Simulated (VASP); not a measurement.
A run of VASP 6.6.1 is set up as follows.

Contents of INCAR:

```
PREC = Accurate
ENCUT = 500
EDIFF = 1E-6
ISMEAR = 0
SIGMA = 0.1
LREAL = False
LASPH = True
NELM = 120
ALGO = Normal
ISIF = 2
LWAVE = False
LCHARG = True
GGA = PS
LELF = True
LVHAR = True
NBANDS = 21
GGA_COMPAT = False
```

The input KPOINTS:

```
Automatic mesh
0
Gamma
  18 18 10
```

POSCAR

```
Mo
1.0
    2.7299992606      0.0000000000      0.0000000000
   -1.3649996303      2.3642487120      0.0000000000
    0.0000000000      0.0000000000      4.8389884094
Mo
2
Direct
    0.3333333333      0.6666666667      0.2500000000
    0.6666666667      0.3333333333      0.7500000000
```

Potentials or basis: VASP PAW PBE potentials, release 64 (Mo_sv).

Command:

```sh
$ cat potpaw_PBE.64/Mo_sv/POTCAR > POTCAR
$ mpirun -np 1 vasp_std > vasp.out
```

(1) What does it give for the pressure?

(2) Estimate the band gap on the k mesh.

## Answers

(1) 0.5 GPa.

(2) zero (bands 14 and 15 overlap by 1.96 eV).

Caveat: the PAW data sets were made with another functional, which shifts forces and pressure a little.

The PBEsol single point behind this (2 atoms in its input) needed 87 s of wall time on one MPI rank of Intel Xeon 8481C. The host was shared with other jobs.
